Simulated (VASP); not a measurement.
# HfS2 in VASP: single point with PBE+D3(BJ)

Aim: the single point of HfS2 with PBE+D3(BJ).

Everything below comes from runs of VASP 6.6.1. Logs are shortened: lines on timing, memory, paths and dates and some standing lists are left out, and cuts for length are marked.

## (1) The cell of the first run

The cell holds a slab with vacuum, 3 atoms: a = 3.633 Å, b = 3.633 Å, c = 23.980 Å, α = 90.00°, β = 90.00°, γ = 120.00°.

## (2) Single point, PBE+D3(BJ)

Contents of INCAR:

```
SYSTEM = HfS2
ALGO = Normal ; DIPOL = 0.5 0.5 0.380
EDIFF = 1E-6 ; ENCUT = 400
GGA = PE ; GGA_COMPAT = .FALSE.
IDIPOL = 3 ; ISIF = 2
ISMEAR = 0 ; IVDW = 12
LASPH = .TRUE. ; LCHARG = .TRUE.
LDIPOL = .TRUE. ; LELF = .TRUE.
LREAL = .FALSE. ; LVACPOTAV = .TRUE.
LVHAR = .TRUE. ; LWAVE = .FALSE.
NBANDS = 18 ; NELM = 120
NELMDL = -8 ; PREC = Accurate
SIGMA = 0.04
```

Contents of KPOINTS:

```
k-points
0
G
  12 12 1
  0 0 0
```

Contents of POSCAR:

```
HfS2
1.0
    3.6329904043      0.0000000000      0.0000000000
   -1.8164952022      3.1462619819      0.0000000000
    0.0000000000      0.0000000000     23.9800000000
S Hf
2 1
Direct
    0.3333333333      0.6666666667      0.3193897752
    0.6666666667      0.3333333333      0.4400457214
    0.0000000000      0.0000000000      0.3797745630
```

Potentials or basis: VASP PAW PBE potentials, release 64 (S, Hf_pv).

The run is started by

```console
$ cat potpaw_PBE.64/S/POTCAR potpaw_PBE.64/Hf_pv/POTCAR > POTCAR
$ mpirun -np 1 vasp_std > vasp.out
```

OUTCAR:

```text
SYSTEM = HfS2
   EDIFF = 1E-6
   ENCUT = 400
   GGA = PE
   ISIF = 2
   ISMEAR = 0
   IVDW = 12
   LASPH = .TRUE.
   LREAL = .FALSE.
   NELM = 120
   NELMDL = -8
   PREC = Accurate
 IVDW          = 12

 ion  position               nearest neighbor table
   1  0.333  0.667  0.319-   3 2.55   3 2.55   3 2.55
   2  0.667  0.333  0.440-   3 2.55   3 2.55   3 2.55
   3  0.000  0.000  0.380-   2 2.55   2 2.55   2 2.55   1 2.55   1 2.55   1 2.55

  LATTYP: Found a hexagonal cell.
 ALAT       =     3.6329904043
 C/A-ratio  =     6.6006229941

  Lattice vectors:

 A1 = (   3.6329904043,   0.0000000000,   0.0000000000)
 A2 = (  -1.8164952022,   3.1462619819,   0.0000000000)
 A3 = (   0.0000000000,   0.0000000000,  23.9800000000)

Analysis of symmetry for initial positions (statically):
=====================================================================
 Subroutine PRICEL returns:
 Original cell was already a primitive cell.

 Routine SETGRP: Setting up the symmetry group for a
 hexagonal supercell.

 Subroutine GETGRP returns: Found  6 space group operations
 (whereof  6 operations were pure point group operations)
 out of a pool of 24 trial point group operations.

The static configuration has the point symmetry C_3v.

Analysis of symmetry for dynamics (positions and initial velocities):
=====================================================================
 Subroutine PRICEL returns:
 Original cell was already a primitive cell.

 Routine SETGRP: Setting up the symmetry group for a
 hexagonal supercell.

 Subroutine GETGRP returns: Found  6 space group operations
 (whereof  6 operations were pure point group operations)
 out of a pool of 24 trial point group operations.

The dynamic configuration has the point symmetry C_3v.

 Subroutine INISYM returns: Found  6 space group operations
 (whereof  6 operations are pure point group operations),
 and found     1 'primitive' translations

----------------------------------------------------------------------------------------

                                     Primitive cell

  volume of cell :     274.0995

  direct lattice vectors                    reciprocal lattice vectors
     3.632990404  0.000000000  0.000000000     0.275255338  0.158918743  0.000000000
    -1.816495202  3.146261982  0.000000000     0.000000000  0.317837486  0.000000000
     0.000000000  0.000000000 23.980000000     0.000000000  0.000000000  0.041701418

  length of vectors
     3.632990404  3.632990404 23.980000000     0.317837486  0.317837486  0.041701418

  position of ions in fractional coordinates (direct lattice)
     0.333333333  0.666666667  0.319389775
     0.666666667  0.333333333  0.440045721
     0.000000000  0.000000000  0.379774563

  ion indices of the primitive-cell ions
   primitive index   ion index
                 1           1
                 2           2
                 3           3

----------------------------------------------------------------------------------------

 KPOINTS: k-points

Automatic generation of k-mesh.
 Grid dimensions read from file:
 generate k-points for:   12   12    1

 Generating k-lattice:

  Cartesian coordinates                     Fractional coordinates (reciprocal lattice)
     0.022937945  0.013243229  0.000000000     0.083333333  0.000000000  0.000000000
     0.000000000  0.026486457  0.000000000     0.000000000  0.083333333  0.000000000
     0.000000000  0.000000000  0.041701418     0.000000000  0.000000000  1.000000000

  Length of vectors
     0.026486457  0.026486457  0.041701418

  Shift w.r.t. Gamma in fractional coordinates (k-lattice)
     0.000000000  0.000000000  0.000000000

 Subroutine IBZKPT returns following result:
 ===========================================

 Found     19 irreducible k-points:

 Following reciprocal coordinates:
            Coordinates               Weight
  0.000000  0.000000  0.000000      1.000000
  0.083333 -0.000000  0.000000      6.000000
  0.166667  0.000000  0.000000      6.000000
  0.250000  0.000000  0.000000      6.000000
  0.333333 -0.000000  0.000000      6.000000
  0.416667 -0.000000  0.000000      6.000000
[... 11 lines left out ...]
  0.333333  0.250000  0.000000     12.000000
  0.333333  0.333333  0.000000      2.000000
   k-points           NKPTS =     19   k-points in BZ     NKDIM =     19   number of bands    NBANDS=     18
   number of dos      NEDOS =    301   number of ions     NIONS =      3
   total plane-waves  NPLWV =  92160
   dimension x,y,z NGX =    24 NGY =   24 NGZ =  160
   dimension x,y,z NGXF=    48 NGYF=   48 NGZF=  320
   ions per type =               2   1
   NGX,Y,Z   is equivalent  to a cutoff of  10.98, 10.98, 11.09 a.u.
   NGXF,Y,Z  is equivalent  to a cutoff of  21.96, 21.96, 22.18 a.u.
 SYSTEM =  HfS2
   PREC   = accura    normal or accurate (medium, high low for compatibility)
   ISTART =      0    job   : 0-new  1-cont  2-samecut
   ICHARG =      2    charge: 1-file 2-atom 10-const
   ISPIN  =      1    spin polarized calculation?
   LNONCOLLINEAR =      F non collinear calculations
   LSORBIT =      F    spin-orbit coupling
   LASPH  =      T    aspherical Exc in radial PAW
   ENCUT  =  400.0 eV  29.40 Ry    5.42 a.u.   5.92  5.92 39.11*2*pi/ulx,y,z
   NELM   =    120;   NELMIN=  2; NELMDL= -8     # of ELM steps
   EDIFF  = 0.1E-05   stopping-criterion for ELM
   LREAL  =      F    real-space projection
   EDIFFG = 0.1E-04   stopping-criterion for IOM
   NSW    =      0    number of steps for IOM
   IBRION =     -1    ionic relax: 0-MD 1-quasi-New 2-CG
   NFREE  =      0    steps in history (QN), initial steepest desc. (CG)
   ISIF   =      2    stress and relaxation
   ISYM   =      2    0-nonsym 1-usesym 2-fastsym
   POTIM  = 0.5000    time-step for ionic-motion
   TEBEG  =    0.0;   TEEND  =   0.0 temperature during run
   PSTRESS=    0.0 pullay stress
   NELECT =      22.0000    total number of electrons
   NUPDOWN=      -1.0000    fix difference up-down
   EMIN   =  10.00;   EMAX   =-10.00  energy-range for DOS
   EFERMI =   0.00;   METHOD = LEGACY
   ISMEAR =     0;   SIGMA  =   0.04  broadening in eV -4-tet -1-fermi 0-gaus
   EFERMI_NEDOS =   21; number of points for ismear=-14 and -15
   IALGO  =     38    algorithm
   IMIX   =      4    mixing-type and parameters
     AMIX     =   0.40;   BMIX     =  1.00
     AMIX_MAG =   1.60;   BMIX_MAG =  1.00
  volume/ion in A,a.u.               =      91.37       616.57
  Fermi-wavevector in a.u.,A,eV,Ry     =   0.706176  1.334479  6.785015  0.498685
  Thomas-Fermi vector in A             =   1.791886
   LORBIT       =      0    0 simple, 1 ext, 2 COOP (PROOUT), +10 PAW based schemes
   GGA     = PE    functional components
   LHFCALC =     F    Hartree Fock is set to
   AEXX    =    0.0000 exact exchange contribution
   IVDW    =    12    specifies the selected vdW correction
   LEPSILON=     F    determine dielectric tensor
   LRPA    =     F    only Hartree local field effects (RPA)
 non-spin polarized calculation
 Gauss-broadening in eV      SIGMA  =   0.04
  energy-cutoff  :      400.00
  volume of cell :      274.10
 maximum number of plane-waves:      5009
 NGX is ok and might be reduce to    24
   NGX = 11   NGY = 11   NGZ = 79

 number of electron      22.0000008 magnetization

 dipolmoment           0.000000      0.000000     -0.000568 electrons x Angstroem

 Free energy of the ion-electron system (eV)
  ---------------------------------------------------
  ext. energy  EPLUGINS =         0.00000000
  ---------------------------------------------------
  free energy    TOTEN  =       -22.92196879 eV

  energy without entropy =      -22.92196879  energy(sigma->0) =      -22.92196879

 E-fermi :  -3.8497     XC(G=0):  -2.7691

 val. band max:       -4.0472132126   @ k =   0.0000   0.0000   0.0000
 cond. band min:      -2.7647907005   @ k =   0.5000   0.0000   0.0000
 fundamental gap:      1.2824225122
 Fermi energy:        -3.8497216761

 k-point     1 :       0.0000    0.0000    0.0000
  band No.  band energies     occupation
      1     -34.6990      2.00000
      2     -34.5875      2.00000
      3     -34.5875      2.00000
      4     -16.8547      2.00000
      5     -15.4614      2.00000
      6      -8.0985      2.00000
[... 10 lines left out ...]
     17       1.6993      0.00000
     18       1.9395      0.00000

 k-point     2 :       0.0833   -0.0000    0.0000
  band No.  band energies     occupation
      1     -34.6965      2.00000
      2     -34.6005      2.00000
      3     -34.5904      2.00000
      4     -16.7748      2.00000
      5     -15.4668      2.00000
      6      -8.0103      2.00000
[... 10 lines left out ...]
     17       1.6542      0.00000
     18       2.1068      0.00000

 k-point     3 :       0.1667    0.0000    0.0000
  band No.  band energies     occupation
      1     -34.6898      2.00000
      2     -34.6355      2.00000
      3     -34.5984      2.00000
      4     -16.5499      2.00000
      5     -15.4807      2.00000
      6      -7.7747      2.00000
[... 10 lines left out ...]
     17       2.1059      0.00000
     18       2.5090      0.00000

 k-point     4 :       0.2500    0.0000    0.0000
  band No.  band energies     occupation
      1     -34.6852      2.00000
      2     -34.6784      2.00000
      3     -34.6092      2.00000
      4     -16.2287      2.00000
      5     -15.4920      2.00000
      6      -7.6313      2.00000
[... 270 lines left out ...]
      4     -15.5188      2.00000
      5     -15.4874      2.00000
      6      -7.9913      2.00000
[... 10 lines left out ...]
     17       3.8441      0.00000
     18       4.0342      0.00000

 k-point    18 :       0.3333    0.2500    0.0000
  band No.  band energies     occupation
      1     -34.7419      2.00000
      2     -34.6872      2.00000
      3     -34.6584      2.00000
      4     -15.4920      2.00000
      5     -15.3661      2.00000
      6      -8.0712      2.00000
[... 10 lines left out ...]
     17       3.8308      0.00000
     18       4.2644      0.00000

 k-point    19 :       0.3333    0.3333    0.0000
  band No.  band energies     occupation
      1     -34.7185      2.00000
      2     -34.7183      2.00000
      3     -34.6573      2.00000
      4     -15.4080      2.00000
      5     -15.3976      2.00000
      6      -7.7595      2.00000
[... 10 lines left out ...]
     17       3.9314      0.00000
     18       5.1055      0.00000

------------------------ aborting loop because EDIFF is reached ----------------------------------------

 vacuum level on the upper side and lower side of the slab       (xc-potential included)        -0.113        -0.103

 Edisp (eV)   -0.68069

 E8    (eV) :    -0.3124

  FORCE on cell =-STRESS in cart. coord.  units (eV):
  Direction    XX          YY          ZZ          XY          YZ          ZX
  --------------------------------------------------------------------------------------
  -------------------------------------------------------------------------------------
  Total      -0.50435    -0.50435    -0.13647     0.00000     0.00000     0.00000
  in kB      -2.94807    -2.94807    -0.79773     0.00000     0.00000     0.00000
  external pressure =       -2.23 kB  Pullay stress =        0.00 kB

 VOLUME and BASIS-vectors are now :
 -----------------------------------------------------------------------------
  energy-cutoff  :      400.00
  volume of cell :      274.10
      direct lattice vectors                 reciprocal lattice vectors
     3.632990404  0.000000000  0.000000000     0.275255338  0.158918743  0.000000000
    -1.816495202  3.146261982  0.000000000     0.000000000  0.317837486  0.000000000
     0.000000000  0.000000000 23.980000000     0.000000000  0.000000000  0.041701418

 POSITION                                       TOTAL-FORCE (eV/Angst)
 -----------------------------------------------------------------------------------
     -0.00000      2.09751      7.65897        -0.000000     -0.000000      0.049381
      1.81650      1.04875     10.55230         0.000000     -0.000000     -0.025425
      0.00000      0.00000      9.10699         0.000000      0.000000     -0.023956
 -----------------------------------------------------------------------------------
    total drift:                                0.000000     -0.000000     -0.000111

  FREE ENERGIE OF THE ION-ELECTRON SYSTEM (eV)
  ---------------------------------------------------
  free  energy   TOTEN  =       -23.6026613068 eV

  energy  without entropy=      -23.6026613068  energy(sigma->0) =      -23.60266131

 vacuum level on the upper side and lower side of the slab         2.327         2.336
```

Run time: 1.8 min. Hardware: 1 thread of Intel Xeon 8481C, shared host; peak memory 0.29 GiB.

What came out:

```yaml
Free_energy: -23.6027 eV
Largest_force: 0.049 eV/Å
Band_gap_on_the_k_mesh: 1.28 eV (least direct gap 2.08 eV)
Dispersion_energy_per_atom: -0.227 eV
Ionisation_potential_of_the_upper_face: 6.37 eV
```

Forces on the atoms (eV/Å):
```
S    0.000  0.000  0.049
S    0.000  0.000 -0.025
Hf   0.000  0.000 -0.024
```

Caveat: spin-orbit coupling is left out, which moves the levels of the heavy elements.
